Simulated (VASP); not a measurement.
# YCu2P4 (P1) in VASP: single point with PBE

Aim: the single point of YCu2P4 with PBE.

Everything below comes from runs of VASP 6.6.1. Logs are shortened: lines on timing, memory, paths and dates and some standing lists are left out, and cuts for length are marked.

### Step 1. The cell of the first run

The typed cell holds 7 atoms: a = 3.693 Å, b = 3.675 Å, c = 9.381 Å, α = 89.39°, β = 90.33°, γ = 90.84°.

### Step 2. Single point, PBE, collinear spin

Input file INCAR:

```
SYSTEM = YCu2P4
ALGO     = Normal         ! electronic algorithm
EDIFF    = 1E-6           ! SCF threshold, eV
ENCUT    = 520            ! plane-wave cutoff, eV
GGA      = PE             ! functional
ISIF     = 2              ! what is computed and relaxed
ISMEAR   = -1             ! smearing method
ISPIN    = 2              ! spin polarisation
LASPH    = .True.         ! aspherical terms in the spheres
LCHARG   = .False.        ! write CHGCAR
LMAXMIX  = 4              ! l up to which the mixer works
LORBIT   = 11             ! projections on sites
LREAL    = .False.        ! projectors in reciprocal space
LWAVE    = .False.        ! write WAVECAR
MAGMOM   = 0 0 0 0 1 1 0  ! initial moments
NBANDS   = 40             ! bands
NELECT   = 52.0         
NELM     = 150            ! most SCF steps
PREC     = Accurate       ! precision mode
SIGMA    = 0.1            ! smearing width, eV
```

Input file KPOINTS:

```
Automatic mesh
0
Gamma
  5 5 2
  0.5 0 0
```

Input file POSCAR:

```
YCu2P4
1.0
    2.5922580000      2.6302810000      0.0106740000
    2.5795880000     -2.6177470000     -0.0195550000
    0.0162730000     -0.0548020000     -9.3810370000
P Cu Y
4 2 1
Direct
    0.2497880000      0.2334540000      0.9951370000
    0.7444940000      0.7461430000      0.9976730000
    0.2707200000      0.7435840000      0.3448730000
    0.7490920000      0.2574350000      0.6554820000
    0.2536850000      0.2536040000      0.4972120000
    0.7527510000      0.7614000000      0.5002550000
    0.2470990000      0.7259200000      0.7653710000
```

Potentials or basis: VASP PAW PBE potentials, release 64 (P, Cu, Y_sv).

Run with:

```console
> cat potpaw_PBE.64/P/POTCAR potpaw_PBE.64/Cu/POTCAR potpaw_PBE.64/Y_sv/POTCAR > POTCAR
> mpirun -np 1 vasp_std > vasp.out
```

OUTCAR:

```text
SYSTEM = YCu2P4
   EDIFF = 1E-6
   ENCUT = 520
   GGA = PE
   ISIF = 2
   ISMEAR = -1
   ISPIN = 2
   LASPH = .True.
   LORBIT = 11
   LREAL = .False.
   NELECT = 52.0
   NELM = 150
   PREC = Accurate

 ion  position               nearest neighbor table
   1  0.250  0.233  0.995-   2 2.57   2 2.58   2 2.61   2 2.67   7 2.80   7 2.87
   2  0.744  0.746  0.998-   1 2.57   1 2.58   1 2.61   1 2.67   7 2.84   7 2.87
   3  0.271  0.744  0.345-   5 2.29   6 2.29   5 2.37   6 2.41
   4  0.749  0.257  0.655-   6 2.34   6 2.35   5 2.35   5 2.39   7 2.71   7 2.76   7 2.86   7 2.88

   5  0.254  0.254  0.497-   3 2.29   4 2.35   3 2.37   4 2.39   6 2.57   6 2.60   6 2.60   6 2.65
                             7 3.07   7 3.16
   6  0.753  0.761  0.500-   3 2.29   4 2.34   4 2.35   3 2.41   5 2.57   5 2.60   5 2.60   5 2.65
                             7 3.08   7 3.12
   7  0.247  0.726  0.765-   4 2.71   4 2.76   1 2.80   2 2.84   4 2.86   1 2.87   2 2.87   4 2.88
                             5 3.07   6 3.08   6 3.12   5 3.16

  LATTYP: Found a triclinic cell.
 ALAT       =     3.6752218986
 B/A-ratio  =     1.4072262726
 C/A-ratio  =     2.9392523692
 COS(alpha) =     0.0006398931
 COS(beta)  =     0.3545179178
 COS(gamma) =     0.7001661870

  Lattice vectors:

 A1 = (  -2.5795880000,   2.6177470000,   0.0195550000)
 A2 = (  -5.1718460000,  -0.0125340000,   0.0088810000)
 A3 = (  -0.0036030000,   5.3028300000,   9.4112660000)

Analysis of symmetry for initial positions (statically):
=====================================================================
 Subroutine PRICEL returns:
 Original cell was already a primitive cell.

 Routine SETGRP: Setting up the symmetry group for a
 triclinic supercell.

 Subroutine GETGRP returns: Found  1 space group operations
 (whereof  1 operations were pure point group operations)
 out of a pool of  2 trial point group operations.

The static configuration has the point symmetry C_1 .

Analysis of symmetry for dynamics (positions and initial velocities):
=====================================================================
 Subroutine PRICEL returns:
 Original cell was already a primitive cell.

 Routine SETGRP: Setting up the symmetry group for a
 triclinic supercell.

 Subroutine GETGRP returns: Found  1 space group operations
 (whereof  1 operations were pure point group operations)
 out of a pool of  2 trial point group operations.

The dynamic configuration has the point symmetry C_1 .

Analysis of structural, dynamic, and magnetic symmetry:
=====================================================================
 Subroutine PRICEL returns:
 Original cell was already a primitive cell.

 Routine SETGRP: Setting up the symmetry group for a
 triclinic supercell.

 Subroutine GETGRP returns: Found  1 space group operations
 (whereof  1 operations were pure point group operations)
 out of a pool of  2 trial point group operations.

The overall configuration has the point symmetry C_1 .

 Subroutine INISYM returns: Found  1 space group operations
 (whereof  1 operations are pure point group operations),
 and found     1 'primitive' translations

----------------------------------------------------------------------------------------

                                     Primitive cell

  volume of cell :     127.3046

  direct lattice vectors                    reciprocal lattice vectors
     2.592258000  2.630281000  0.010674000     0.192892550  0.190086544 -0.000775840
     2.579588000 -2.617747000 -0.019555000     0.193820000 -0.191024056  0.001452135
     0.016273000 -0.054802000 -9.381037000    -0.000184544  0.000614480 -0.106601933

  length of vectors
     3.693006040  3.675221899  9.381211183     0.270815494  0.272136898  0.106603864

  position of ions in fractional coordinates (direct lattice)
     0.249788000  0.233454000  0.995137000
     0.744494000  0.746143000  0.997673000
     0.270720000  0.743584000  0.344873000
     0.749092000  0.257435000  0.655482000
     0.253685000  0.253604000  0.497212000
     0.752751000  0.761400000  0.500255000
     0.247099000  0.725920000  0.765371000

  ion indices of the primitive-cell ions
   primitive index   ion index
                 1           1
                 2           2
                 3           3
                 4           4
                 5           5
                 6           6
                 7           7

----------------------------------------------------------------------------------------

 KPOINTS: Automatic mesh

Automatic generation of k-mesh.
 Grid dimensions read from file:
 generate k-points for:    5    5    2

 Generating k-lattice:

  Cartesian coordinates                     Fractional coordinates (reciprocal lattice)
     0.038578510  0.038017309 -0.000155168     0.200000000 -0.000000000  0.000000000
     0.038764000 -0.038204811  0.000290427     0.000000000  0.200000000  0.000000000
    -0.000092272  0.000307240 -0.053300967     0.000000000 -0.000000000  0.500000000

  Length of vectors
     0.054163099  0.054427380  0.053301932

  Shift w.r.t. Gamma in fractional coordinates (k-lattice)
     0.500000000  0.000000000  0.000000000

 Subroutine IBZKPT returns following result:
 ===========================================

 Found     26 irreducible k-points:

 Following reciprocal coordinates:
            Coordinates               Weight
  0.100000  0.000000 -0.000000      2.000000
  0.300000 -0.000000  0.000000      2.000000
  0.500000 -0.000000 -0.000000      1.000000
  0.100000  0.200000  0.000000      2.000000
  0.300000  0.200000  0.000000      2.000000
  0.500000  0.200000  0.000000      2.000000
[... 16 lines left out ...]
  0.300000  0.400000  0.500000      2.000000
  0.500000  0.400000  0.500000      2.000000
 [... further k-points ...]
   k-points           NKPTS =     26   k-points in BZ     NKDIM =     26   number of bands    NBANDS=     40
   number of dos      NEDOS =    301   number of ions     NIONS =      7
   total plane-waves  NPLWV =  54880
   dimension x,y,z NGX =    28 NGY =   28 NGZ =   70
   dimension x,y,z NGXF=    56 NGYF=   56 NGZF=  140
   ions per type =               4   2   1
   NGX,Y,Z   is equivalent  to a cutoff of  12.60, 12.67, 12.40 a.u.
   NGXF,Y,Z  is equivalent  to a cutoff of  25.21, 25.33, 24.81 a.u.
 SYSTEM =  YCu2P4
   PREC   = accura    normal or accurate (medium, high low for compatibility)
   ISTART =      0    job   : 0-new  1-cont  2-samecut
   ICHARG =      2    charge: 1-file 2-atom 10-const
   ISPIN  =      2    spin polarized calculation?
   LNONCOLLINEAR =      F non collinear calculations
   LSORBIT =      F    spin-orbit coupling
   LASPH  =      T    aspherical Exc in radial PAW
   ENCUT  =  520.0 eV  38.22 Ry    6.18 a.u.   6.87  6.83 17.44*2*pi/ulx,y,z
   NELM   =    150;   NELMIN=  2; NELMDL= -5     # of ELM steps
   EDIFF  = 0.1E-05   stopping-criterion for ELM
   LREAL  =      F    real-space projection
   EDIFFG = 0.1E-04   stopping-criterion for IOM
   NSW    =      0    number of steps for IOM
   IBRION =     -1    ionic relax: 0-MD 1-quasi-New 2-CG
   NFREE  =      0    steps in history (QN), initial steepest desc. (CG)
   ISIF   =      2    stress and relaxation
   ISYM   =      2    0-nonsym 1-usesym 2-fastsym
   POTIM  = 0.5000    time-step for ionic-motion
   TEBEG  =    0.0;   TEEND  =   0.0 temperature during run
   PSTRESS=    0.0 pullay stress
   NELECT =      52.0000    total number of electrons
   NUPDOWN=      -1.0000    fix difference up-down
   EMIN   =  10.00;   EMAX   =-10.00  energy-range for DOS
   EFERMI =   0.00;   METHOD = LEGACY
   ISMEAR =    -1;   SIGMA  =   0.10  broadening in eV -4-tet -1-fermi 0-gaus
   EFERMI_NEDOS =   21; number of points for ismear=-14 and -15
   IALGO  =     38    algorithm
   IMIX   =      4    mixing-type and parameters
     AMIX     =   0.40;   BMIX     =  1.00
     AMIX_MAG =   1.60;   BMIX_MAG =  1.00
  volume/ion in A,a.u.               =      18.19       122.73
  Fermi-wavevector in a.u.,A,eV,Ry     =   1.214678  2.295409 20.074623  1.475443
  Thomas-Fermi vector in A             =   2.350090
   LORBIT       =     11    0 simple, 1 ext, 2 COOP (PROOUT), +10 PAW based schemes
   GGA     = PE    functional components
   LHFCALC =     F    Hartree Fock is set to
   AEXX    =    0.0000 exact exchange contribution
   IVDW    =     0    specifies the selected vdW correction
   LEPSILON=     F    determine dielectric tensor
   LRPA    =     F    only Hartree local field effects (RPA)
 spin polarized calculation
  energy-cutoff  :      520.00
  volume of cell :      127.30
 maximum number of plane-waves:      3442
   NGX = 13   NGY = 13   NGZ = 35

 number of electron      52.0000006 magnetization      -0.0174054

 number of electron      52.0000006 magnetization       0.0008348

 Free energy of the ion-electron system (eV)
  ---------------------------------------------------
  ext. energy  EPLUGINS =         0.00000000
  ---------------------------------------------------
  free energy    TOTEN  =       -42.13239581 eV

  energy without entropy =      -41.97155704  energy(sigma->0) =      -42.05197642

 E-fermi :   5.0716     XC(G=0): -10.2222

 val. band max:        5.0691434433   @ k =   0.3000   0.2000   0.0000
 cond. band min:       5.0870365675   @ k =   0.1000   0.0000  -0.0000
 fundamental gap:      0.0178931242
 Fermi energy:         5.0716138204

 spin component 1

 k-point     1 :       0.1000    0.0000   -0.0000
  band No.  band energies     occupation
      1     -36.2921      1.00000
      2     -16.5374      1.00000
      3     -16.3105      1.00000
      4     -16.2617      1.00000
      5      -7.2417      1.00000
      6      -6.4220      1.00000
[... 30 lines left out ...]
     37      10.8562      0.00000
     38      11.0974      0.00000
[... 941 lines left out ...]
     37      12.2283      0.00000
     38      12.4011      0.00000

 [... further k-points ...]

 spin component 2

 k-point     1 :       0.1000    0.0000   -0.0000
  band No.  band energies     occupation
      1     -36.2921      1.00000
      2     -16.5374      1.00000
      3     -16.3105      1.00000
      4     -16.2617      1.00000
      5      -7.2416      1.00000
      6      -6.4219      1.00000
[... 30 lines left out ...]
     37      10.8563      0.00000
     38      11.0975      0.00000
[... 941 lines left out ...]
     37      12.2284      0.00000
     38      12.4013      0.00000

 [... further k-points ...]

 [bands above 38 left out]

------------------------ aborting loop because EDIFF is reached ----------------------------------------

  FORCE on cell =-STRESS in cart. coord.  units (eV):
  Direction    XX          YY          ZZ          XY          YZ          ZX
  --------------------------------------------------------------------------------------
  -------------------------------------------------------------------------------------
  Total       -8.5157016     -9.6893768     -7.7705804     -0.5619002     -0.6745700     -0.6932427
  in kB     -107.1733740   -121.9445272    -97.7957384     -7.0717298     -8.4897229     -8.7247255
  external PRESSURE =    -108.9712132 kB  Pullay stress =       0.0000000 kB

 VOLUME and BASIS-vectors are now :
 -----------------------------------------------------------------------------
  energy-cutoff  :      520.00
  volume of cell :      127.30
      direct lattice vectors                 reciprocal lattice vectors
     2.592258000  2.630281000  0.010674000     0.192892550  0.190086544 -0.000775840
     2.579588000 -2.617747000 -0.019555000     0.193820000 -0.191024056  0.001452135
     0.016273000 -0.054802000 -9.381037000    -0.000184544  0.000614480 -0.106601933

 POSITION                                       TOTAL-FORCE (eV/Angst)
 -----------------------------------------------------------------------------------
      1.26592     -0.00865     -9.33732        -0.154868      0.371486     -0.841640
      3.87090     -0.04966     -9.36585         0.098875     -0.253991     -0.734628
      2.62553     -1.25334     -3.24692        -0.042066     -0.413258     -0.035049
      2.61658      1.26050     -6.14614        -0.437621      0.419070      0.428717
      1.31990     -0.02386     -4.66662        -0.170137      0.091706      0.373230
      3.92356     -0.04062     -4.69976         0.090562      0.223133      0.650101
      2.52557     -1.29228     -7.19153         0.615255     -0.438147      0.159268
 -----------------------------------------------------------------------------------
    total drift:                               -0.001701     -0.001743      0.000248

  FREE ENERGIE OF THE ION-ELECTRON SYSTEM (eV)
  ---------------------------------------------------
  free  energy   TOTEN  =       -42.1323958085 eV

  energy  without entropy=      -41.9715570350  energy(sigma->0) =      -42.05197642

 total charge

# of ion       s       p       d       f       tot
--------------------------------------------------
    1        1.092   1.233   0.000   0.000   2.325
    2        1.095   1.218   0.000   0.000   2.313
    3        1.107   1.223   0.000   0.000   2.330
    4        1.030   1.466   0.000   0.000   2.496
    5        0.455   0.462   9.106   0.000  10.024
    6        0.454   0.465   9.106   0.000  10.025
    7        2.176   6.428   1.104   0.060   9.768
--------------------------------------------------
tot          7.408  12.496  19.317   0.060  39.281

 magnetization (x)

# of ion       s       p       d       f       tot
--------------------------------------------------
    1        0.000   0.000   0.000   0.000   0.000
    2        0.000   0.000   0.000   0.000   0.000
    3        0.000   0.000   0.000   0.000   0.000
    4        0.000   0.000   0.000   0.000   0.000
    5       -0.000   0.000   0.000   0.000   0.000
    6       -0.000  -0.000   0.000   0.000   0.000
    7       -0.000  -0.000   0.000   0.000   0.000
--------------------------------------------------
tot          0.000   0.000   0.000   0.000   0.000
```

Wall time 6.7 min (1 thread of Intel Xeon Platinum 8259CL at 2.50GHz (Skylake/Cascade Lake), shared host); peak memory 0.41 GiB.

What came out:

```
Free energy                                           : -42.1324 eV
Largest force                                         : 0.933 eV/Å
Net moment                                            : 0.00 μB per cell
Valence electrons inside the program's atomic spheres : P 2.33, 2.31, 2.50 (each value once); Cu 10.02, 10.03; Y 9.77
```

Forces in eV/Å, atoms in the order of the input:
```
P   -0.155  0.371 -0.842
P    0.099 -0.254 -0.735
P   -0.042 -0.413 -0.035
P   -0.438  0.419  0.429
Cu  -0.170  0.092  0.373
Cu   0.091  0.223  0.650
Y    0.615 -0.438  0.159
```

Caveat: the cell carries a net charge on a neutralising background, which shifts energy and pressure; the cell is charged against a uniform background, so pressure and absolute levels hang on convention.
